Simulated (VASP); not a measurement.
S: single point with LDA

Crystal: S.

```xyz
1
Lattice="1.6759 0.9676 0.8825 -1.6759 0.9676 0.8825 0.0000 -1.9352 0.8825" Properties=species:S:1:pos:R:3 pbc="T T T"
S     0.0000    0.0000    0.0000
```

| Item | Value |
| --- | --- |
| Program | VASP 6.6.1 |
| Task | single point |
| Functional | LDA |
| Potentials or basis | VASP PAW LDA potentials, release 64 (S) |
| Cutoff | 500 eV |
| k mesh | 21 × 21 × 21 |
| Occupations | gaussian, width 0.1 eV |
| Spin | no spin polarisation |
| Dipole correction | no |
| Further INCAR settings | ALGO = Normal; EDIFF = 1e-06; NBANDS = 9 |

```yaml
Pressure: 158.2 GPa
Band_gap_on_the_k_mesh: zero (bands 3 and 4 overlap by 14.35 eV)
```

Stress tensor (GPa, compression positive):
```
158.28   0.00   0.00
  0.00 158.28   0.00
  0.00   0.00 158.04
```

Levels at points of the mesh, in eV from the Fermi level:
```tsv
k point	band 1	band 2	band 3	band 4	band 5	band 6	band 7	band 8
(0.00, 0.00, 0.00)	-25.71	4.23	7.43	7.43	8.18	8.18	15.82	21.95
```

Wall time 54 s on 1 thread of Intel Xeon 8481C (shared host), peak memory 0.15 GiB.

Caveat: the cell stands under pressure.
